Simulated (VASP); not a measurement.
# GaN (Pmn2_1) in VASP: further runs, part 2 of 2

VASP 6.6.1. Earlier steps stand in the parts before.

**3. Single point, r2SCAN**

This run uses another cell than the first one, of 16.83 Å³/atom, 1.398 times its volume.

Contents of POSCAR:

```
GaN
1.0
    4.5070012150      0.0000000000      0.0000000000
    0.0000000000      2.2535006075     -2.2535006075
    0.0000000000      9.9424823378      9.9424823378
Ga N
6 6
Direct
    0.0000000000      0.0000000000      0.6232863972
    0.5000000000      0.5000000000      0.0566520973
    0.0000000000      0.0000000000      0.1699789573
    0.5000000000      0.5000000000      0.2833058173
    0.0000000000      0.0000000000      0.3966326772
    0.5000000000      0.5000000000      0.5099595372
    0.7500000000      0.0000000000      0.2833058173
    0.2500000000      0.5000000000      0.3966326772
    0.7500000000      0.0000000000      0.5099595372
    0.2500000000      0.5000000000      0.6232863972
    0.7500000000      0.0000000000      0.0566520973
    0.2500000000      0.5000000000      0.1699789573
```

Contents of INCAR.step1:

```
PREC = Accurate
ENCUT = 520
ISMEAR = 0
SIGMA = 0.05
LREAL = F
LASPH = T
NELM = 100
NBANDS = 66
GGA = PE
ALGO = Normal
EDIFF = 1E-4
LWAVE = T
LCHARG = F
```

Contents of INCAR.step2:

```
PREC = Accurate
ENCUT = 520
EDIFF = 1E-6
ISMEAR = 0
SIGMA = 0.05
LREAL = F
LASPH = T
NELM = 100
ALGO = Normal
ISIF = 2
LWAVE = F
LCHARG = F
METAGGA = R2SCAN
LMIXTAU = T
NBANDS = 66
ISTART = 1
```

Contents of KPOINTS:

```
regular mesh
0
Gamma
  6 8 3
```

Potentials or basis: VASP PAW PBE potentials, release 64 (Ga_d, N).

Started as:

```bash
> cat potpaw_PBE.64/Ga_d/POTCAR potpaw_PBE.64/N/POTCAR > POTCAR
> cp INCAR.step1 INCAR
> mpirun -np 1 vasp_std > vasp.out
> cp INCAR.step2 INCAR
> mpirun -np 1 vasp_std > vasp.out
```

OUTCAR:

```text
PREC = Accurate
   ENCUT = 520
   EDIFF = 1E-6
   ISMEAR = 0
   LREAL = F
   LASPH = T
   NELM = 100
   ISIF = 2
   METAGGA = R2SCAN
   ISTART = 1

 ion  position               nearest neighbor table
   1  0.000  0.000  0.623-  10 1.95  10 1.95   9 1.95
   2  0.500  0.500  0.057-  11 1.95  11 1.95  12 1.95
   3  0.000  0.000  0.170-  12 1.95  12 1.95   7 1.95  11 1.95
   4  0.500  0.500  0.283-   8 1.95   7 1.95   7 1.95  12 1.95
   5  0.000  0.000  0.397-   7 1.95   8 1.95   8 1.95   9 1.95
[... 1890 lines left out ...]

 VOLUME and BASIS-vectors are now :
 -----------------------------------------------------------------------------
  energy-cutoff  :      520.00
  volume of cell :      201.96
      direct lattice vectors                 reciprocal lattice vectors
     4.507001215  0.000000000  0.000000000     0.221877020  0.000000000  0.000000000
     0.000000000  2.253500607 -2.253500607     0.000000000  0.221877020 -0.221877020
     0.000000000  9.942482338  9.942482338     0.000000000  0.050289252  0.050289252

 POSITION                                       TOTAL-FORCE (eV/Angst)
 -----------------------------------------------------------------------------------
      0.00000      6.19701      6.19701         2.572983     -1.062396     -1.062396
      2.25350      1.69001     -0.56349         2.572983      1.062396      1.062396
      0.00000      1.69001      1.69001        -0.427916     -0.355885     -0.355885
      2.25350      3.94351      1.69001         0.205511      0.022025      0.022025
      0.00000      3.94351      3.94351         0.205511     -0.022025     -0.022025
      2.25350      6.19701      3.94351        -0.427916      0.355885      0.355885
      3.38025      2.81676      2.81676        -0.058614      0.249528      0.249528
      1.12675      5.07026      2.81676        -0.058614     -0.249528     -0.249528
      3.38025      5.07026      5.07026        -0.648298      0.345841      0.345841
      1.12675      7.32376      5.07026        -1.643667      0.546815      0.546815
      3.38025      0.56326      0.56326        -1.643667     -0.546815     -0.546815
      1.12675      2.81676      0.56326        -0.648298     -0.345841     -0.345841
 -----------------------------------------------------------------------------------
    total drift:                               -0.012847     -0.000200     -0.000200

  FREE ENERGIE OF THE ION-ELECTRON SYSTEM (eV)
  ---------------------------------------------------
  free  energy   TOTEN  =      -126.8029370810 eV

  energy  without entropy=     -126.8029370810  energy(sigma->0) =     -126.80293708
```

It took 20 min on 1 thread of Intel Xeon Platinum 8559C (Emerald Rapids), shared host; peak memory 0.56 GiB.

Results:

* Free energy: -126.8029 eV
* Pressure: -3.3 GPa
* Largest force: 2.980 eV/Å
* Band gap on the k mesh: 1.01 eV, indirect (least direct gap 1.03 eV)

Forces on the atoms (eV/Å):
```
Ga   2.573 -1.062 -1.062
Ga   2.573  1.062  1.062
Ga  -0.428 -0.356 -0.356
Ga   0.206  0.022  0.022
Ga   0.206 -0.022 -0.022
Ga  -0.428  0.356  0.356
N   -0.059  0.250  0.250
N   -0.059 -0.250 -0.250
N   -0.648  0.346  0.346
N   -1.644  0.547  0.547
N   -1.644 -0.547 -0.547
N   -0.648 -0.346 -0.346
```

Caveat: the PAW data sets were made with another functional, which shifts forces and pressure a little. A k mesh can miss the band edges.

**4. Single point, r2SCAN**

This run uses another cell than the first one, of 15.03 Å³/atom, 1.248 times its volume.

Contents of POSCAR:

```
GaN
1.0
    4.5070012150      0.0000000000      0.0000000000
    0.0000000000      2.2535006075     -2.2535006075
    0.0000000000      8.8818221661      8.8818221661
Ga N
6 6
Direct
    0.0000000000      0.0000000000      0.6977187653
    0.5000000000      0.5000000000      0.0634174459
    0.0000000000      0.0000000000      0.1902777098
    0.5000000000      0.5000000000      0.3171379737
    0.0000000000      0.0000000000      0.4439982376
    0.5000000000      0.5000000000      0.5708585014
    0.7500000000      0.0000000000      0.3171379737
    0.2500000000      0.5000000000      0.4439982376
    0.7500000000      0.0000000000      0.5708585014
    0.2500000000      0.5000000000      0.6977187653
    0.7500000000      0.0000000000      0.0634174459
    0.2500000000      0.5000000000      0.1902777098
```

Contents of INCAR.step1:

```
SYSTEM = GaN
  PREC = Accurate
  ENCUT = 520
  ISMEAR = 0
  SIGMA = 0.05
  LREAL = .FALSE.
  LASPH = .TRUE.
  NELM = 60
  NBANDS = 66
  GGA = PE
  ALGO = Normal
  EDIFF = 1E-4
  LWAVE = .TRUE.
  LCHARG = .FALSE.
```

Contents of INCAR.step2:

```
SYSTEM = GaN
  PREC = Accurate
  ENCUT = 520
  EDIFF = 1E-6
  ISMEAR = 0
  SIGMA = 0.05
  LREAL = .FALSE.
  LASPH = .TRUE.
  NELM = 60
  ALGO = Normal
  ISIF = 2
  LWAVE = .FALSE.
  LCHARG = .FALSE.
  METAGGA = R2SCAN
  LMIXTAU = .TRUE.
  NBANDS = 66
  ISTART = 1
```

Contents of KPOINTS:

```
Automatic mesh
0
G
  6 8 3
  0 0 0
```

Potentials or basis: VASP PAW PBE potentials, release 64 (Ga_d, N).

Started as:

```bash
> cat potpaw_PBE.64/Ga_d/POTCAR potpaw_PBE.64/N/POTCAR > POTCAR
> cp INCAR.step1 INCAR
> mpirun -np 1 vasp_std > vasp.out
> cp INCAR.step2 INCAR
> mpirun -np 1 vasp_std > vasp.out
```

OUTCAR:

```text
SYSTEM = GaN
   PREC = Accurate
   ENCUT = 520
   EDIFF = 1E-6
   ISMEAR = 0
   LREAL = .FALSE.
   LASPH = .TRUE.
   NELM = 60
   ISIF = 2
   METAGGA = R2SCAN
   ISTART = 1

 ion  position               nearest neighbor table
   1  0.000  0.000  0.698-  10 1.95  10 1.95   9 1.95
   2  0.500  0.500  0.063-  11 1.95  11 1.95  12 1.95
   3  0.000  0.000  0.190-  12 1.95  12 1.95   7 1.95  11 1.95
   4  0.500  0.500  0.317-   7 1.95   7 1.95  12 1.95   8 1.95
   5  0.000  0.000  0.444-   9 1.95   8 1.95   8 1.95   7 1.95
   6  0.500  0.500  0.571-   8 1.95   9 1.95   9 1.95  10 1.95
   7  0.750  0.000  0.317-   4 1.95   4 1.95   5 1.95   3 1.95
   8  0.250  0.500  0.444-   6 1.95   5 1.95   5 1.95   4 1.95
   9  0.750  0.000  0.571-   5 1.95   6 1.95   6 1.95   1 1.95
  10  0.250  0.500  0.698-   1 1.95   1 1.95   6 1.95
  11  0.750  0.000  0.063-   2 1.95   2 1.95   3 1.95
  12  0.250  0.500  0.190-   3 1.95   3 1.95   4 1.95   2 1.95

  LATTYP: Found a simple orthorhombic cell.
 ALAT       =     3.1869311219
 B/A-ratio  =     1.4142135624
 C/A-ratio  =     3.9413444738

  Lattice vectors:

 A1 = (   0.0000000000,  -2.2535006075,   2.2535006075)
 A2 = (   4.5070012150,   0.0000000000,   0.0000000000)
 A3 = (   0.0000000000,   8.8818221661,   8.8818221661)

Analysis of symmetry for initial positions (statically):
=====================================================================
 Subroutine PRICEL returns:
 Original cell was already a primitive cell.

 Routine SETGRP: Setting up the symmetry group for a
 simple orthorhombic supercell.

 Subroutine GETGRP returns: Found  4 space group operations
 (whereof  2 operations were pure point group operations)
 out of a pool of  8 trial point group operations.

The static configuration has the point symmetry C_1h.
[... 162 lines left out ...]
   AEXX    =    0.0000 exact exchange contribution
   IVDW    =     0    specifies the selected vdW correction
   LEPSILON=     F    determine dielectric tensor
   LRPA    =     F    only Hartree local field effects (RPA)
 non-spin polarized calculation
 Gauss-broadening in eV      SIGMA  =   0.05
  energy-cutoff  :      520.00
  volume of cell :      180.42
 maximum number of plane-waves:      4898
 NGX is ok and might be reduce to    36
   NGX = 17   NGY = 11   NGZ = 47

 number of electron     107.9999983 magnetization

 Free energy of the ion-electron system (eV)
  ---------------------------------------------------
  ext. energy  EPLUGINS =         0.00000000
  ---------------------------------------------------
  free energy    TOTEN  =      -126.87857328 eV

  energy without entropy =     -126.87857328  energy(sigma->0) =     -126.87857328

 E-fermi :   2.8214     XC(G=0): -10.5724

 val. band max:        2.5753525146   @ k =   0.1667   0.0000   0.0000
 cond. band min:       3.4720332884   @ k =   0.0000   0.0000   0.0000
 fundamental gap:      0.8966807739
 Fermi energy:         2.8214490494

 k-point     1 :       0.0000    0.0000    0.0000
  band No.  band energies     occupation
      1     -14.1793      2.00000
      2     -13.7485      2.00000
      3     -13.3705      2.00000
      4     -13.2118      2.00000
      5     -12.6179      2.00000
      6     -12.6176      2.00000
[... 1645 lines left out ...]
     65      11.1493      0.00000
     66      11.1493      0.00000

 [... further k-points ...]

------------------------ aborting loop because EDIFF is reached ----------------------------------------

  FORCE on cell =-STRESS in cart. coord.  units (eV):
  Direction    XX          YY          ZZ          XY          YZ          ZX
  --------------------------------------------------------------------------------------
  -------------------------------------------------------------------------------------
  Total       -6.3564942     -3.2924815     -3.2924815      0.0000000      0.7186656      0.0000000
  in kB      -56.4482932    -29.2385948    -29.2385948      0.0000000      6.3820473      0.0000000
  external PRESSURE =     -38.3084943 kB  Pullay stress =       0.0000000 kB

 VOLUME and BASIS-vectors are now :
 -----------------------------------------------------------------------------
  energy-cutoff  :      520.00
  volume of cell :      180.42
      direct lattice vectors                 reciprocal lattice vectors
     4.507001215  0.000000000  0.000000000     0.221877020  0.000000000  0.000000000
     0.000000000  2.253500607 -2.253500607     0.000000000  0.221877020 -0.221877020
     0.000000000  8.881822166  8.881822166     0.000000000  0.056294755  0.056294755

 POSITION                                       TOTAL-FORCE (eV/Angst)
 -----------------------------------------------------------------------------------
      0.00000      6.19701      6.19701         2.547495     -1.014028     -1.014028
      2.25350      1.69001     -0.56349         2.547495      1.014028      1.014028
      0.00000      1.69001      1.69001        -0.427319     -0.376305     -0.376305
      2.25350      3.94351      1.69001         0.205431      0.038286      0.038286
      0.00000      3.94351      3.94351         0.205431     -0.038286     -0.038286
      2.25350      6.19701      3.94351        -0.427319      0.376305      0.376305
      3.38025      2.81676      2.81676        -0.058063      0.245758      0.245758
      1.12675      5.07026      2.81676        -0.058063     -0.245758     -0.245758
      3.38025      5.07026      5.07026        -0.639579      0.343219      0.343219
      1.12675      7.32376      5.07026        -1.627965      0.556840      0.556840
      3.38025      0.56326      0.56326        -1.627965     -0.556840     -0.556840
      1.12675      2.81676      0.56326        -0.639579     -0.343219     -0.343219
 -----------------------------------------------------------------------------------
    total drift:                               -0.008463      0.000107      0.000107

  FREE ENERGIE OF THE ION-ELECTRON SYSTEM (eV)
  ---------------------------------------------------
  free  energy   TOTEN  =      -126.8785732815 eV

  energy  without entropy=     -126.8785732815  energy(sigma->0) =     -126.87857328
```

OUTCAR.step1:

```text
SYSTEM = GaN
   PREC = Accurate
   ENCUT = 520
   ISMEAR = 0
   LREAL = .FALSE.
   LASPH = .TRUE.
   NELM = 60
[... 1920 lines left out ...]
      1.12675      7.32376      5.07026        -1.405171      0.668851      0.668851
      3.38025      0.56326      0.56326        -1.405171     -0.668851     -0.668851
      1.12675      2.81676      0.56326        -0.639257     -0.326626     -0.326626
 -----------------------------------------------------------------------------------
    total drift:                                0.005988     -0.000031     -0.000031

  FREE ENERGIE OF THE ION-ELECTRON SYSTEM (eV)
  ---------------------------------------------------
  free  energy   TOTEN  =       -68.9964349628 eV

  energy  without entropy=      -68.9964349628  energy(sigma->0) =      -68.99643496
```

Run time: 38 min. Hardware: 1 thread of AMD EPYC 7R43 (Zen 3), shared host; peak memory 0.48 GiB.

What came out:

* Free energy: -126.8786 eV
* Pressure: -3.8 GPa
* Largest force: 2.923 eV/Å
* Band gap on the k mesh: 0.90 eV, indirect (least direct gap 0.93 eV)

Forces in eV/Å, atoms in the order of the input:
```
Ga   2.547 -1.014 -1.014
Ga   2.547  1.014  1.014
Ga  -0.427 -0.376 -0.376
Ga   0.205  0.038  0.038
Ga   0.205 -0.038 -0.038
Ga  -0.427  0.376  0.376
N   -0.058  0.246  0.246
N   -0.058 -0.246 -0.246
N   -0.640  0.343  0.343
N   -1.628  0.557  0.557
N   -1.628 -0.557 -0.557
N   -0.640 -0.343 -0.343
```

Caveat: the PAW data sets were made with another functional, which shifts forces and pressure a little. A k mesh can miss the band edges.

**5. Single point, r2SCAN**

This run uses another cell than the first one, of 18.63 Å³/atom, 1.547 times its volume.

Contents of POSCAR:

```
GaN
1.0
    4.5070012150      0.0000000000      0.0000000000
    0.0000000000      2.2535006075     -2.2535006075
    0.0000000000     11.0031425096     11.0031425096
Ga N
6 6
Direct
    0.0000000000      0.0000000000      0.5632040111
    0.5000000000      0.5000000000      0.0511910553
    0.0000000000      0.0000000000      0.1535936465
    0.5000000000      0.5000000000      0.2559962376
    0.0000000000      0.0000000000      0.3583988288
    0.5000000000      0.5000000000      0.4608014199
    0.7500000000      0.0000000000      0.2559962376
    0.2500000000      0.5000000000      0.3583988288
    0.7500000000      0.0000000000      0.4608014199
    0.2500000000      0.5000000000      0.5632040111
    0.7500000000      0.0000000000      0.0511910553
    0.2500000000      0.5000000000      0.1535936465
```

Contents of INCAR.step1:

```
SYSTEM = GaN
ALGO = Normal
EDIFF = 1E-4
ENCUT = 520
GGA = PE
ISMEAR = 0
LASPH = .TRUE.
LCHARG = .FALSE.
LREAL = .FALSE.
LWAVE = .TRUE.
NBANDS = 66
NELM = 80
PREC = Accurate
SIGMA = 0.05
```

Contents of INCAR.step2:

```
SYSTEM = GaN
ALGO = Normal
EDIFF = 1E-6
ENCUT = 520
ISIF = 2
ISMEAR = 0
ISTART = 1
LASPH = .TRUE.
LCHARG = .TRUE.
LELF = .TRUE.
LMIXTAU = .TRUE.
LREAL = .FALSE.
LVHAR = .TRUE.
LWAVE = .FALSE.
METAGGA = R2SCAN
NBANDS = 66
NELM = 80
PREC = Accurate
SIGMA = 0.05
```

Contents of KPOINTS:

```
k-points
0
G
  6 8 3
  0 0 0
```

Started as:

```bash
> cat potpaw_PBE.64/Ga_d/POTCAR potpaw_PBE.64/N/POTCAR > POTCAR
> cp INCAR.step1 INCAR
> mpirun -np 1 vasp_std > vasp.out
> cp INCAR.step2 INCAR
> mpirun -np 1 vasp_std > vasp.out
```

It took 40 min on 1 thread of Intel Xeon 6975P-C, shared host; peak memory 0.62 GiB.

It converged, with:

```
Free energy            : -126.7943 eV
Pressure               : -3.0 GPa
Largest force          : 2.994 eV/Å
Band gap on the k mesh : 1.05 eV, indirect (least direct gap 1.07 eV)
```

Forces in eV/Å, atoms in the order of the input:
```
Ga   2.579 -1.076 -1.076
Ga   2.579  1.076  1.076
Ga  -0.430 -0.367 -0.367
Ga   0.206  0.033  0.033
Ga   0.206 -0.033 -0.033
Ga  -0.430  0.367  0.367
N   -0.059  0.250  0.250
N   -0.059 -0.250 -0.250
N   -0.650  0.346  0.346
N   -1.646  0.547  0.547
N   -1.646 -0.547 -0.547
N   -0.650 -0.346 -0.346
```

Stress tensor (GPa, compression positive):
```
-4.68  0.00  0.00
 0.00 -2.15  0.75
 0.00  0.75 -2.15
```

Levels at points of the mesh, in eV from the valence-band top:
```tsv
k point	band 50	band 51	band 52	band 53	band 54	band 55	band 56	band 57	band 58	band 59
(0.00, 0.00, 0.00)	-0.53	-0.10	-0.06	-0.04	-0.01	1.05	1.90	3.86	4.30	5.15
(0.50, 0.00, 0.00)	-1.35	-0.46	-0.46	-0.18	-0.18	2.35	2.35	5.21	5.21	5.41
(0.00, 0.50, 0.00)	-2.41	-1.84	-1.84	-0.03	-0.03	2.67	2.67	4.21	4.21	5.53
(0.50, 0.50, 0.00)	-1.95	-1.33	-1.33	-0.08	-0.08	2.46	2.46	6.05	6.05	6.84
```

Caveat: the PAW data sets were made with another functional, which shifts forces and pressure a little.

**6. The runs side by side**

| cell | gap on the mesh (eV) | pressure (GPa) | largest force (eV/Å) |
| --- | --- | --- | --- |
| a = 4.507, b = 3.187, c = 10.061 Å, 12 atoms | 1.68 | -5.1 | 1.55 |
| a = 4.507, b = 3.187, c = 14.061 Å, 12 atoms | 1.01 | -3.3 | 2.98 |
| a = 4.507, b = 3.187, c = 12.561 Å, 12 atoms | 0.90 | -3.8 | 2.92 |
| a = 4.507, b = 3.187, c = 15.561 Å, 12 atoms | 1.05 | -3.0 | 2.99 |

Alike in all rows: task single point; level r2SCAN; potentials or basis VASP PAW PBE potentials, release 64 (Ga_d, N); no spin polarisation; k mesh 6 × 8 × 3; cutoff (eV) 520; smearing gaussian 0.05 eV.

Caveats: the PAW data sets were made with another functional, which shifts forces and pressure a little.

Absolute energies hang on the potentials; compare differences alone.
